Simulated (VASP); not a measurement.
# Ti3HO7 (a cell with a defect) in VASP: a series of runs, part 2 of 2

VASP 6.6.1. Earlier steps stand in the parts before.

## Step 4: Single point, PBEsol, collinear spin

INCAR

```
SYSTEM = Ti3HO7
PREC     = Accurate       ! precision mode
ENCUT    = 520            ! plane-wave cutoff, eV
EDIFF    = 1E-6           ! SCF threshold, eV
ISMEAR   = -1             ! smearing method
SIGMA    = 0.05           ! smearing width, eV
LREAL    = .FALSE.        ! projectors in reciprocal space
LASPH    = .TRUE.         ! aspherical terms in the spheres
NELM     = 150            ! most SCF steps
ALGO     = Normal         ! electronic algorithm
ISIF     = 2              ! what is computed and relaxed
LWAVE    = .FALSE.        ! write WAVECAR
LCHARG   = .FALSE.        ! write CHGCAR
ISPIN    = 2              ! spin polarisation
MAGMOM   = 0 0.375 0.375 0.375 0.375 0.375 0.375 0 0.375 0 0.375 ! initial moments
LORBIT   = 11             ! projections on sites
LMAXMIX  = 4              ! l up to which the mixer works
GGA      = PS             ! functional
NBANDS   = 54             ! bands
NELECT   = 81.0
```

KPOINTS

```
regular mesh
0
G
  2 2 2
  0 0 0
```

POSCAR

```
Ti3HO7
1.0
    4.5914140000      0.0000000000      0.0000000000
    0.0000000000      4.5914140000      0.0000000000
    0.0000000000      0.0000000000      5.8777420000
Ti O H
3 7 1
Direct
    0.9943550000      0.9984380000      0.9980030000
    0.0045160000      0.0033170000      0.4987410000
    0.5025060000      0.5048740000      0.7524110000
    0.3110780000      0.3070720000      0.0012600000
    0.6965900000      0.6960540000      0.0027320000
    0.6935000000      0.7037490000      0.4993300000
    0.1959000000      0.8020840000      0.2506790000
    0.1911900000      0.8041930000      0.7500650000
    0.8110250000      0.1915070000      0.2570270000
    0.8038420000      0.1922460000      0.7507510000
    0.3056300000      0.3046650000      0.5002820000
```

Potentials or basis: VASP PAW PBE potentials, release 64 (Ti_sv, O, H).

Run with:

```sh
> cat potpaw_PBE.64/Ti_sv/POTCAR potpaw_PBE.64/O/POTCAR potpaw_PBE.64/H/POTCAR > POTCAR
> mpirun -np 1 vasp_std > vasp.out
```

OUTCAR:

```text
SYSTEM = Ti3HO7
   PREC = Accurate
   ENCUT = 520
   EDIFF = 1E-6
   ISMEAR = -1
   LREAL = .FALSE.
   LASPH = .TRUE.
   NELM = 150
   ISIF = 2
   ISPIN = 2
   LORBIT = 11
   GGA = PS
   NELECT = 81.0

 ion  position               nearest neighbor table
   1  0.994  0.998  0.998-  10 1.92   8 1.93   5 1.95   9 1.95   7 1.97   4 2.03
   2  0.005  0.003  0.499-   9 1.89   7 1.94   8 1.94  10 1.95   6 1.98
   3  0.503  0.505  0.752-   5 1.93   4 1.93   6 1.95   8 1.98  10 1.99
   4  0.311  0.307  0.001-   3 1.93   1 2.03
   5  0.697  0.696  0.003-   3 1.93   1 1.95
   6  0.694  0.704  0.499-   3 1.95   2 1.98
   7  0.196  0.802  0.251-   2 1.94   1 1.97
   8  0.191  0.804  0.750-   1 1.93   2 1.94   3 1.98
   9  0.811  0.192  0.257-   2 1.89   1 1.95
  10  0.804  0.192  0.751-   1 1.92   2 1.95   3 1.99
[... 1125 lines left out ...]
      1.40327      1.39884      2.94053        -0.236924     -0.245488      0.447316
 -----------------------------------------------------------------------------------
    total drift:                               -0.000650      0.001454      0.000115

  FREE ENERGIE OF THE ION-ELECTRON SYSTEM (eV)
  ---------------------------------------------------
  free  energy   TOTEN  =       -80.1263538986 eV

  energy  without entropy=      -80.0829394425  energy(sigma->0) =      -80.10464667

 total charge

# of ion       s       p       d       tot
------------------------------------------
    1        2.239   6.319   1.873  10.431
    2        2.239   6.311   1.898  10.448
    3        2.232   6.283   1.837  10.352
    4        1.581   3.387   0.000   4.968
    5        1.584   3.393   0.000   4.977
    6        1.580   3.390   0.000   4.970
    7        1.585   3.382   0.000   4.967
    8        1.571   3.533   0.000   5.104
    9        1.585   3.406   0.000   4.990
   10        1.571   3.534   0.000   5.104
   11        0.546   0.004   0.000   0.550
--------------------------------------------------
tot         18.312  42.942   5.608  66.862

 magnetization (x)

# of ion       s       p       d       tot
------------------------------------------
    1       -0.001   0.004  -0.031  -0.029
    2       -0.001   0.001  -0.028  -0.028
    3       -0.002   0.003  -0.047  -0.046
    4        0.003   0.177   0.000   0.180
    5        0.002   0.128   0.000   0.130
    6        0.002   0.126   0.000   0.128
    7        0.002   0.125   0.000   0.127
    8        0.000   0.031   0.000   0.032
    9        0.001   0.083   0.000   0.084
   10        0.000   0.028   0.000   0.028
   11        0.018   0.000   0.000   0.018
--------------------------------------------------
tot          0.026   0.706  -0.107   0.625
```

OSZICAR:

```text
N       E                     dE             d eps       ncg     rms          rms(c)
DAV:   1     0.116029154394E+04    0.11603E+04   -0.39901E+04  1728   0.170E+03
DAV:   2     0.104147296609E+03   -0.10561E+04   -0.98648E+03  1792   0.520E+02
[... 12 lines left out ...]
DAV:  15    -0.801266787103E+02   -0.28165E-04   -0.34340E-03  2122   0.449E-01    0.195E-01
DAV:  16    -0.801263783921E+02    0.30032E-03   -0.11593E-03  2452   0.239E-01    0.798E-02
DAV:  17    -0.801263446645E+02    0.33728E-04   -0.33314E-04  2472   0.114E-01    0.327E-02
DAV:  18    -0.801263507310E+02   -0.60664E-05   -0.58948E-05  2440   0.553E-02    0.153E-02
DAV:  19    -0.801263535433E+02   -0.28123E-05   -0.14202E-05  2506   0.222E-02    0.954E-03
DAV:  20    -0.801263538986E+02   -0.35534E-06   -0.22629E-06  1368   0.114E-02
   1 F= -.80126354E+02 E0= -.80104647E+02  d E =-.434145E-01  mag=     0.7631
```

stdout:

```text
POSCAR found type information on POSCAR TiO H
 POSCAR found :  3 types and      11 ions
 scaLAPACK will be used
 -----------------------------------------------------------------------------
|                                                                             |
|                                                                             |
|     You enforced a specific xc type in the INCAR file but a different       |
|     I HOPE YOU KNOW WHAT YOU ARE DOING!                                     |
|                                                                             |
 -----------------------------------------------------------------------------

 LDA part: xc-table for (Slater+PW92), standard interpolation
 POSCAR, INCAR and KPOINTS ok, starting setup
 FFT: planning ... GRIDC
 FFT: planning ... GRID_SOFT
 FFT: planning ... GRID
 WAVECAR not read
 entering main loop
 the old and the new charge density differ
 old charge density:    79.00000 new   81.00000
    0.408E+01
```

Wall time 5.9 min (1 thread of AMD EPYC 7R13, shared host); peak memory 0.31 GiB.

What came out:

| Item | Value |
| --- | --- |
| Free energy | -80.1264 eV |
| Largest force | 4.021 eV/Å |
| Net moment | 0.76 μB per cell |
| Site moments | Ti -0.03, -0.05 (each value once); O +0.18, +0.13, +0.03, +0.08 (each value once); H +0.02 μB |
| Valence electrons inside the program's atomic spheres | Ti 10.43, 10.45, 10.35; O 4.97, 4.98, 5.10, 4.99 (each value once); H 0.55 |

Forces in eV/Å, atoms in the order of the input:
```
Ti   0.351  0.103  3.610
Ti  -1.444 -1.470 -3.453
Ti   0.776  0.754  2.044
O   -0.876 -0.777 -2.126
O    0.479  0.519 -2.003
O    0.253 -0.014  1.693
O   -0.780  1.245  0.479
O    1.001 -0.681 -0.313
O    1.021 -0.458  0.160
O   -0.546  1.024 -0.537
H   -0.237 -0.245  0.447
```

Levels at points of the mesh, in eV from the Fermi level:
Spin up:
| k point | band 37 | band 38 | band 39 | band 40 | band 41 | band 42 | band 43 | band 44 | band 45 | band 46 |
| --- | --- | --- | --- | --- | --- | --- | --- | --- | --- | --- |
| (0.00, 0.00, 0.00) | -1.14 | -0.63 | -0.40 | -0.21 | 0.08 | 2.44 | 2.46 | 2.68 | 2.83 | 2.97 |
| (0.50, 0.00, 0.00) | -0.92 | -0.88 | -0.56 | -0.43 | -0.19 | 2.23 | 2.43 | 2.69 | 2.94 | 3.10 |
| (0.00, 0.50, 0.00) | -0.88 | -0.87 | -0.57 | -0.40 | -0.17 | 2.23 | 2.46 | 2.70 | 2.94 | 3.08 |
| (0.50, 0.50, 0.00) | -0.77 | -0.56 | -0.43 | -0.41 | -0.29 | 2.27 | 2.40 | 2.80 | 2.96 | 3.07 |
| (0.00, 0.00, 0.50) | -0.84 | -0.65 | -0.54 | -0.40 | -0.19 | 2.24 | 2.63 | 2.78 | 2.79 | 3.30 |
| (0.50, 0.00, 0.50) | -0.94 | -0.68 | -0.50 | -0.44 | -0.22 | 2.34 | 2.72 | 3.00 | 3.14 | 3.29 |
| (0.00, 0.50, 0.50) | -0.94 | -0.64 | -0.51 | -0.46 | -0.24 | 2.33 | 2.74 | 2.99 | 3.11 | 3.29 |
| (0.50, 0.50, 0.50) | -0.88 | -0.71 | -0.64 | -0.56 | -0.23 | 2.46 | 2.70 | 2.83 | 3.12 | 3.19 |
Spin down:
| k point | band 38 | band 39 | band 40 | band 41 | band 42 | band 43 |
| --- | --- | --- | --- | --- | --- | --- |
| (0.00, 0.00, 0.00) | -0.34 | -0.21 | 0.08 | 0.27 | 2.44 | 2.46 |
| (0.50, 0.00, 0.00) | -0.61 | -0.37 | -0.17 | -0.01 | 2.20 | 2.44 |
| (0.00, 0.50, 0.00) | -0.61 | -0.38 | -0.16 | 0.04 | 2.20 | 2.46 |
| (0.50, 0.50, 0.00) | -0.36 | -0.23 | -0.13 | 0.07 | 2.25 | 2.38 |
| (0.00, 0.00, 0.50) | -0.50 | -0.39 | -0.08 | 0.08 | 2.20 | 2.63 |
| (0.50, 0.00, 0.50) | -0.52 | -0.32 | -0.22 | 0.04 | 2.33 | 2.73 |
| (0.00, 0.50, 0.50) | -0.48 | -0.31 | -0.22 | 0.01 | 2.32 | 2.74 |
| (0.50, 0.50, 0.50) | -0.53 | -0.43 | -0.28 | 0.08 | 2.46 | 2.69 |

Caveat: the k points lie up to 0.68 Å⁻¹ apart; the cell carries a net charge on a neutralising background, which shifts energy and pressure; the cell is charged against a uniform background, so pressure and absolute levels hang on convention; the PAW data sets were made with another functional, which shifts forces and pressure a little; semilocal functionals often make such compounds metallic where correlation or magnetic order opens a gap, which also shifts bond lengths.

## Step 5: Single point, revPBE, collinear spin

INCAR

```
SYSTEM = Ti3HO7
ALGO = Normal ; EDIFF = 1E-7
ENCUT = 520 ; GGA = RE
ISIF = 2 ; ISMEAR = 1
ISPIN = 2 ; LASPH = .TRUE.
LCHARG = .FALSE. ; LMAXMIX = 4
LORBIT = 11 ; LREAL = .FALSE.
LWAVE = .FALSE. ; MAGMOM = 0 0.375 0.375 0.375 0.375 0.375 0.375 0 0.375 0 0.375
NBANDS = 54 ; NELECT = 81.0
NELM = 150 ; PREC = Accurate
SIGMA = 0.05
```

KPOINTS

```
Automatic mesh
0
Gamma
  2 2 2
  0.5 0.5 0.5
```

POSCAR is that of step 4.

Run with:

```sh
> cat potpaw_PBE.64/Ti_sv/POTCAR potpaw_PBE.64/O/POTCAR potpaw_PBE.64/H/POTCAR > POTCAR
> mpirun -np 1 vasp_std > vasp.out
```

It took 4.4 min on 1 thread of AMD EPYC 7R13, shared host; peak memory 0.29 GiB.

It converged, with:

| Property | Result |
| --- | --- |
| Free energy | -72.8939 eV |
| Largest force | 3.737 eV/Å |
| Net moment | 1.00 μB per cell |
| Site moments | Ti -0.04, -0.05 (each value once); O +0.21, +0.16, +0.19, +0.04, +0.13 (each value once); H +0.00 μB |
| Valence electrons inside the program's atomic spheres | Ti 10.41, 10.42, 10.32; O 5.00, 5.02, 5.14 (each value once); H 0.58 |

Forces on the atoms (eV/Å):
```
Ti   0.252  0.071  3.454
Ti  -1.165 -1.165 -3.354
Ti   0.682  0.646  1.695
O   -0.808 -0.733 -1.757
O    0.440  0.480 -1.904
O    0.305  0.057  1.490
O   -0.565  0.958  0.441
O    0.969 -0.728 -0.265
O    0.794 -0.282  0.112
O   -0.615  1.005 -0.488
H   -0.289 -0.310  0.575
```

Levels at points of the mesh, in eV from the Fermi level:
Spin up:
```
           k point  band 38  band 39  band 40  band 41  band 42  band 43  band 44  band 45
(0.25, 0.25, 0.25)    -0.67    -0.56    -0.47    -0.34     2.51     2.75     2.91     3.06
```
Spin down:
| k point | band 36 | band 37 | band 38 | band 39 | band 40 | band 41 | band 42 | band 43 | band 44 | band 45 |
| --- | --- | --- | --- | --- | --- | --- | --- | --- | --- | --- |
| (0.25, 0.25, 0.25) | -0.84 | -0.60 | -0.41 | -0.31 | -0.23 | 0.01 | 2.50 | 2.75 | 2.93 | 3.04 |

Caveat: the k points lie up to 0.68 Å⁻¹ apart; the cell carries a net charge on a neutralising background, which shifts energy and pressure; the cell is charged against a uniform background, so pressure and absolute levels hang on convention; the PAW data sets were made with another functional, which shifts forces and pressure a little.
